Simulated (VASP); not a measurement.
Write the native input for VASP 6.6.1 that does the following.

| Quantity | Value |
| --- | --- |
| Task | single point |
| Functional | BLYP |
| Potentials or basis | VASP PAW PBE potentials, release 64 (Se, Ti_sv) |
| Cutoff | 500 eV |
| k mesh | 9 × 9 × 5 |
| Occupations | fermi-dirac, width 0.05 eV |
| Spin | no spin polarisation |
| Dipole correction | no |
| Further INCAR settings | ALGO = Normal; EDIFF = 1e-06; NBANDS = 19 |

The structure of TiSe2 lies in POSCAR:

```
TiSe2
1.0
    3.5594179010      0.0000000000      0.0000000000
   -1.7797089505      3.0825463250      0.0000000000
    0.0000000000      0.0000000000      6.0437627482
Se Ti
2 1
Direct
    0.6666666667      0.3333333333      0.7448000000
    0.3333333333      0.6666666667      0.2552000000
    0.0000000000      0.0000000000      0.0000000000
```

One way to write it, as run:

INCAR

```
SYSTEM = TiSe2
  PREC = Accurate
  ENCUT = 500
  EDIFF = 1E-6
  ISMEAR = -1
  SIGMA = 0.05
  LREAL = .FALSE.
  LASPH = .TRUE.
  NELM = 120
  ALGO = Normal
  ISIF = 2
  LWAVE = .FALSE.
  LCHARG = .TRUE.
  GGA = B5
  ALDAX = 1.0
  AGGAX = 1.0
  AGGAC = 1.0
  ALDAC = 0.0
  LELF = .TRUE.
  LVHAR = .TRUE.
  NBANDS = 19
  GGA_COMPAT = .FALSE.
```

KPOINTS

```
Automatic mesh
0
G
  9 9 5
  0 0 0
```

Potentials or basis: VASP PAW PBE potentials, release 64 (Se, Ti_sv).

Run with:

```bash
$ cat potpaw_PBE.64/Se/POTCAR potpaw_PBE.64/Ti_sv/POTCAR > POTCAR
$ mpirun -np 1 vasp_std > vasp.out
```

It gave:

| Item | Value |
| --- | --- |
| Pressure | 4.3 GPa |
| Largest force | 0.022 eV/Å |
| Band gap on the k mesh | zero (bands 12 and 13 overlap by 0.50 eV) |

Caveat: the cell stands under pressure; the PAW data sets were made with another functional, which shifts forces and pressure a little; this functional lacks dispersion, which binds the layers, so the pressure and a relaxed spacing across them are unreliable.

Wall time 55 s on 1 thread of AMD EPYC 9R45 96-Core Processor (Zen 5) (shared host), peak memory 0.18 GiB.
